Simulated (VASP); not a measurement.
# SnSe2 (P-3m1) in VASP: notebook

The runs below take SnSe2 through single point, with PBE.

Program: VASP 6.6.1. These are calculated values, not measurements. Logs are shortened: lines on timing, memory, paths and dates and some standing lists are left out, and cuts for length are marked.

## 1. The cell of the first run

Symmetry: P-3m1, No. 164, trigonal system. The conventional cell has a = 3.886 Å, b = 3.886 Å, c = 6.256 Å, α = 90.00°, β = 90.00°, γ = 120.00°. Within 3.6 Å of Sn (site symmetry -3m) lie 6 Se at 2.73 Å. Within 3.6 Å of Se (site symmetry 3m) lie 3 Sn at 2.73 Å.

## 2. Single point, PBE

INCAR reads:

```
ALGO     = Normal         # electronic algorithm
EDIFF    = 1E-6           # SCF threshold, eV
ENCUT    = 500            # plane-wave cutoff, eV
GGA      = PE             # functional
GGA_COMPAT= F            
ISIF     = 2              # what is computed and relaxed
ISMEAR   = 0              # smearing method
LASPH    = T              # aspherical terms in the spheres
LCHARG   = F              # write CHGCAR
LREAL    = F              # projectors in reciprocal space
LWAVE    = F              # write WAVECAR
NBANDS   = 20             # bands
NELM     = 120            # most SCF steps
PREC     = Accurate       # precision mode
SIGMA    = 0.01           # smearing width, eV
```

KPOINTS reads:

```
k-points
0
Gamma
  5 5 3
```

POSCAR reads:

```
SnSe2
1.0
    3.8857444663      0.0000000000      0.0000000000
   -1.9428722331      3.3651536102      0.0000000000
    0.0000000000      0.0000000000      6.2563442784
Sn Se
1 2
Direct
    0.0000000000      0.0000000000      0.0000000000
    0.3333333333      0.6666666667      0.2490000000
    0.6666666667      0.3333333333      0.7510000000
```

Potentials or basis: VASP PAW PBE potentials, release 64 (Sn_d, Se).

Command:

```console
$ cat potpaw_PBE.64/Sn_d/POTCAR potpaw_PBE.64/Se/POTCAR > POTCAR
$ mpirun -np 1 vasp_std > vasp.out
```

OUTCAR:

```text
EDIFF = 1E-6
   ENCUT = 500
   GGA = PE
   ISIF = 2
   ISMEAR = 0
   LASPH = T
   LREAL = F
   NELM = 120
   PREC = Accurate

 ion  position               nearest neighbor table
   1  0.000  0.000  0.000-   2 2.73   3 2.73   3 2.73   2 2.73   3 2.73   2 2.73
   2  0.333  0.667  0.249-   1 2.73   1 2.73   1 2.73
   3  0.667  0.333  0.751-   1 2.73   1 2.73   1 2.73

  LATTYP: Found a hexagonal cell.
 ALAT       =     3.8857444663
 C/A-ratio  =     1.6100760955

  Lattice vectors:

 A1 = (   3.8857444663,   0.0000000000,   0.0000000000)
 A2 = (  -1.9428722331,   3.3651536102,   0.0000000000)
 A3 = (   0.0000000000,   0.0000000000,   6.2563442784)

Analysis of symmetry for initial positions (statically):
=====================================================================
 Subroutine PRICEL returns:
 Original cell was already a primitive cell.

 Routine SETGRP: Setting up the symmetry group for a
 hexagonal supercell.

 Subroutine GETGRP returns: Found 12 space group operations
 (whereof 12 operations were pure point group operations)
 out of a pool of 24 trial point group operations.

The static configuration has the point symmetry D_3d.

Analysis of symmetry for dynamics (positions and initial velocities):
=====================================================================
 Subroutine PRICEL returns:
 Original cell was already a primitive cell.

 Routine SETGRP: Setting up the symmetry group for a
 hexagonal supercell.

 Subroutine GETGRP returns: Found 12 space group operations
 (whereof 12 operations were pure point group operations)
 out of a pool of 24 trial point group operations.

The dynamic configuration has the point symmetry D_3d.

 Subroutine INISYM returns: Found 12 space group operations
 (whereof 12 operations are pure point group operations),
 and found     1 'primitive' translations

----------------------------------------------------------------------------------------

                                     Primitive cell

  volume of cell :      81.8088

  direct lattice vectors                    reciprocal lattice vectors
     3.885744466  0.000000000  0.000000000     0.257350942  0.148581627  0.000000000
    -1.942872233  3.365153610  0.000000000     0.000000000  0.297163255  0.000000000
     0.000000000  0.000000000  6.256344278     0.000000000  0.000000000  0.159837751

  length of vectors
     3.885744466  3.885744631  6.256344278     0.297163267  0.297163255  0.159837751

  position of ions in fractional coordinates (direct lattice)
     0.000000000  0.000000000  0.000000000
     0.333333333  0.666666667  0.249000000
     0.666666667  0.333333333  0.751000000

  ion indices of the primitive-cell ions
   primitive index   ion index
                 1           1
                 2           2
                 3           3

----------------------------------------------------------------------------------------

 KPOINTS: k-points

Automatic generation of k-mesh.
 Grid dimensions read from file:
 generate k-points for:    5    5    3

 Generating k-lattice:

  Cartesian coordinates                     Fractional coordinates (reciprocal lattice)
     0.051470188  0.029716325  0.000000000     0.200000000 -0.000000000  0.000000000
     0.000000000  0.059432651  0.000000000     0.000000000  0.200000000  0.000000000
     0.000000000  0.000000000  0.053279250     0.000000000  0.000000000  0.333333333

  Length of vectors
     0.059432653  0.059432651  0.053279250

  Shift w.r.t. Gamma in fractional coordinates (k-lattice)
     0.000000000  0.000000000  0.000000000

 Subroutine IBZKPT returns following result:
 ===========================================

 Found     12 irreducible k-points:

 Following reciprocal coordinates:
            Coordinates               Weight
  0.000000  0.000000  0.000000      1.000000
  0.200000  0.000000  0.000000      6.000000
  0.400000  0.000000  0.000000      6.000000
  0.200000  0.200000  0.000000      6.000000
  0.400000  0.200000  0.000000      6.000000
  0.000000  0.000000  0.333333      2.000000
  0.200000  0.000000  0.333333      6.000000
  0.000000  0.200000  0.333333      6.000000
  0.400000  0.000000  0.333333      6.000000
  0.000000  0.400000  0.333333      6.000000
  0.200000  0.200000  0.333333     12.000000
  0.400000  0.200000  0.333333     12.000000
   k-points           NKPTS =     12   k-points in BZ     NKDIM =     12   number of bands    NBANDS=     20
   number of dos      NEDOS =    301   number of ions     NIONS =      3
   total plane-waves  NPLWV =  37632
   dimension x,y,z NGX =    28 NGY =   28 NGZ =   48
   dimension x,y,z NGXF=    56 NGYF=   56 NGZF=   96
   ions per type =               1   2
   NGX,Y,Z   is equivalent  to a cutoff of  11.98, 11.98, 12.75 a.u.
   NGXF,Y,Z  is equivalent  to a cutoff of  23.96, 23.96, 25.51 a.u.
 SYSTEM =  unknown system
   PREC   = accura    normal or accurate (medium, high low for compatibility)
   ISTART =      0    job   : 0-new  1-cont  2-samecut
   ICHARG =      2    charge: 1-file 2-atom 10-const
   ISPIN  =      1    spin polarized calculation?
   LNONCOLLINEAR =      F non collinear calculations
   LSORBIT =      F    spin-orbit coupling
   LASPH  =      T    aspherical Exc in radial PAW
   ENCUT  =  500.0 eV  36.75 Ry    6.06 a.u.   7.08  7.08 11.41*2*pi/ulx,y,z
   NELM   =    120;   NELMIN=  2; NELMDL= -5     # of ELM steps
   EDIFF  = 0.1E-05   stopping-criterion for ELM
   LREAL  =      F    real-space projection
   EDIFFG = 0.1E-04   stopping-criterion for IOM
   NSW    =      0    number of steps for IOM
   IBRION =     -1    ionic relax: 0-MD 1-quasi-New 2-CG
   NFREE  =      0    steps in history (QN), initial steepest desc. (CG)
   ISIF   =      2    stress and relaxation
   ISYM   =      2    0-nonsym 1-usesym 2-fastsym
   POTIM  = 0.5000    time-step for ionic-motion
   TEBEG  =    0.0;   TEEND  =   0.0 temperature during run
   PSTRESS=    0.0 pullay stress
   NELECT =      26.0000    total number of electrons
   NUPDOWN=      -1.0000    fix difference up-down
   EMIN   =  10.00;   EMAX   =-10.00  energy-range for DOS
   EFERMI =   0.00;   METHOD = LEGACY
   ISMEAR =     0;   SIGMA  =   0.01  broadening in eV -4-tet -1-fermi 0-gaus
   EFERMI_NEDOS =   21; number of points for ismear=-14 and -15
   IALGO  =     38    algorithm
   IMIX   =      4    mixing-type and parameters
     AMIX     =   0.40;   BMIX     =  1.00
     AMIX_MAG =   1.60;   BMIX_MAG =  1.00
  volume/ion in A,a.u.               =      27.27       184.02
  Fermi-wavevector in a.u.,A,eV,Ry     =   1.117205  2.111210 16.982057  1.248146
  Thomas-Fermi vector in A             =   2.253825
   LORBIT       =      0    0 simple, 1 ext, 2 COOP (PROOUT), +10 PAW based schemes
   GGA     = PE    functional components
   LHFCALC =     F    Hartree Fock is set to
   AEXX    =    0.0000 exact exchange contribution
   IVDW    =     0    specifies the selected vdW correction
   LEPSILON=     F    determine dielectric tensor
   LRPA    =     F    only Hartree local field effects (RPA)
 non-spin polarized calculation
 Gauss-broadening in eV      SIGMA  =   0.01
  energy-cutoff  :      500.00
  volume of cell :       81.81
 maximum number of plane-waves:      2095
   NGX = 15   NGY = 15   NGZ = 23

 number of electron      26.0000000 magnetization

 Free energy of the ion-electron system (eV)
  ---------------------------------------------------
  ext. energy  EPLUGINS =         0.00000000
  ---------------------------------------------------
  free energy    TOTEN  =       -11.81349519 eV

  energy without entropy =      -11.81349519  energy(sigma->0) =      -11.81349519

 E-fermi :   3.6763     XC(G=0):  -9.1879

 val. band max:        3.5496012929   @ k =   0.0000   0.0000   0.0000
 cond. band min:       4.2891524798   @ k =   0.0000   0.4000   0.3333
 fundamental gap:      0.7395511869
 Fermi energy:         3.6762803926

 k-point     1 :       0.0000    0.0000    0.0000
  band No.  band energies     occupation
      1     -17.6378      2.00000
      2     -17.6378      2.00000
      3     -17.6117      2.00000
      4     -17.5986      2.00000
      5     -17.5986      2.00000
      6     -10.0097      2.00000
[... 12 lines left out ...]
     19      12.4523      0.00000
     20      12.4523      0.00000

 k-point     2 :       0.2000    0.0000    0.0000
  band No.  band energies     occupation
      1     -17.6528      2.00000
      2     -17.6292      2.00000
      3     -17.6072      2.00000
      4     -17.6001      2.00000
      5     -17.5950      2.00000
      6      -9.6529      2.00000
[... 12 lines left out ...]
     19      11.7051      0.00000
     20      12.8591      0.00000

 k-point     3 :       0.4000    0.0000    0.0000
  band No.  band energies     occupation
      1     -17.6798      2.00000
      2     -17.6237      2.00000
      3     -17.6149      2.00000
      4     -17.5845      2.00000
      5     -17.5804      2.00000
      6      -8.7980      2.00000
[... 12 lines left out ...]
     19      12.9365      0.00000
     20      13.6509      0.00000

 k-point     4 :       0.2000    0.2000    0.0000
  band No.  band energies     occupation
      1     -17.6653      2.00000
      2     -17.6320      2.00000
      3     -17.6060      2.00000
      4     -17.5984      2.00000
      5     -17.5820      2.00000
      6      -9.0282      2.00000
[... 12 lines left out ...]
     19      10.5590      0.00000
     20      13.4222      0.00000

 k-point     5 :       0.4000    0.2000    0.0000
  band No.  band energies     occupation
      1     -17.6709      2.00000
      2     -17.6374      2.00000
      3     -17.6068      2.00000
      4     -17.5850      2.00000
      5     -17.5836      2.00000
      6      -8.3649      2.00000
[... 12 lines left out ...]
     19      12.4031      0.00000
     20      13.1276      0.00000

 k-point     6 :       0.0000    0.0000    0.3333
  band No.  band energies     occupation
      1     -17.6378      2.00000
      2     -17.6378      2.00000
      3     -17.6117      2.00000
      4     -17.5986      2.00000
      5     -17.5986      2.00000
      6      -9.8967      2.00000
[... 12 lines left out ...]
     19      12.0410      0.00000
     20      12.0412      0.00000

 k-point     7 :       0.2000    0.0000    0.3333
  band No.  band energies     occupation
      1     -17.6529      2.00000
      2     -17.6292      2.00000
      3     -17.6071      2.00000
      4     -17.6001      2.00000
      5     -17.5950      2.00000
      6      -9.5452      2.00000
[... 12 lines left out ...]
     19      11.7277      0.00000
     20      12.8428      0.00000

 k-point     8 :       0.0000    0.2000    0.3333
  band No.  band energies     occupation
      1     -17.6528      2.00000
      2     -17.6292      2.00000
      3     -17.6072      2.00000
      4     -17.6000      2.00000
      5     -17.5950      2.00000
      6      -9.5450      2.00000
[... 12 lines left out ...]
     19      11.7263      0.00000
     20      12.3966      0.00000

 k-point     9 :       0.4000    0.0000    0.3333
  band No.  band energies     occupation
      1     -17.6799      2.00000
      2     -17.6237      2.00000
      3     -17.6149      2.00000
      4     -17.5845      2.00000
      5     -17.5805      2.00000
      6      -8.7182      2.00000
[... 12 lines left out ...]
     19      13.3579      0.00000
     20      14.0411      0.00000

 k-point    10 :       0.0000    0.4000    0.3333
  band No.  band energies     occupation
      1     -17.6799      2.00000
      2     -17.6237      2.00000
      3     -17.6150      2.00000
      4     -17.5845      2.00000
      5     -17.5805      2.00000
      6      -8.7210      2.00000
[... 12 lines left out ...]
     19      12.4811      0.00000
     20      13.7283      0.00000

 k-point    11 :       0.2000    0.2000    0.3333
  band No.  band energies     occupation
      1     -17.6654      2.00000
      2     -17.6320      2.00000
      3     -17.6060      2.00000
      4     -17.5984      2.00000
      5     -17.5820      2.00000
      6      -8.9378      2.00000
[... 12 lines left out ...]
     19      11.2999      0.00000
     20      12.5300      0.00000

 k-point    12 :       0.4000    0.2000    0.3333
  band No.  band energies     occupation
      1     -17.6709      2.00000
      2     -17.6374      2.00000
      3     -17.6068      2.00000
      4     -17.5850      2.00000
      5     -17.5835      2.00000
      6      -8.3212      2.00000
[... 12 lines left out ...]
     19      12.3087      0.00000
     20      13.4173      0.00000

------------------------ aborting loop because EDIFF is reached ----------------------------------------

  FORCE on cell =-STRESS in cart. coord.  units (eV):
  Direction    XX          YY          ZZ          XY          YZ          ZX
  --------------------------------------------------------------------------------------
  -------------------------------------------------------------------------------------
  Total        0.5348051      0.5348052      1.2144351      0.0000000      0.0000000      0.0000000
  in kB       10.4738499     10.4738511     23.7840124      0.0000000      0.0000000      0.0000000
  external PRESSURE =      14.9105712 kB  Pullay stress =       0.0000000 kB

 VOLUME and BASIS-vectors are now :
 -----------------------------------------------------------------------------
  energy-cutoff  :      500.00
  volume of cell :       81.81
      direct lattice vectors                 reciprocal lattice vectors
     3.885744466  0.000000000  0.000000000     0.257350942  0.148581627  0.000000000
    -1.942872233  3.365153610  0.000000000     0.000000000  0.297163255  0.000000000
     0.000000000  0.000000000  6.256344278     0.000000000  0.000000000  0.159837751

 POSITION                                       TOTAL-FORCE (eV/Angst)
 -----------------------------------------------------------------------------------
      0.00000      0.00000      0.00000        -0.000000      0.000000      0.000000
     -0.00000      2.24344      1.55783        -0.000000      0.000000      0.221075
      1.94287      1.12172      4.69851         0.000000      0.000000     -0.221075
 -----------------------------------------------------------------------------------
    total drift:                                0.000000      0.000000     -0.000000

  FREE ENERGIE OF THE ION-ELECTRON SYSTEM (eV)
  ---------------------------------------------------
  free  energy   TOTEN  =       -11.8134951947 eV

  energy  without entropy=      -11.8134951947  energy(sigma->0) =      -11.81349519
```

Wall time 28 s (1 thread of Intel Xeon 8481C, shared host); peak memory 0.18 GiB.

What came out:

```yaml
Free_energy: -11.8135 eV
Pressure: 1.5 GPa
Largest_force: 0.221 eV/Å
Band_gap_on_the_k_mesh: 0.74 eV (least direct gap 0.86 eV)
```

Forces on the atoms (eV/Å):
```
Sn   0.000  0.000  0.000
Se   0.000  0.000  0.221
Se   0.000  0.000 -0.221
```

Stress tensor (GPa, compression positive):
```
1.05 0.00 0.00
0.00 1.05 0.00
0.00 0.00 2.38
```

Levels at points of the mesh, in eV from the valence-band top:
```tsv
k point	band 11	band 12	band 13	band 14	band 15	band 16
(0.00, 0.00, 0.00)	-0.34	-0.34	0.00	0.86	2.93	4.54
```

Caveat: semilocal functionals underestimate gaps, and a narrow one can read as zero; spin-orbit coupling is left out, which moves the levels of the heavy elements; this functional lacks dispersion, which binds layers or chains, so the pressure and a relaxed spacing across them are unreliable. A k mesh can miss the band edges.

[end of part 1 of 2]
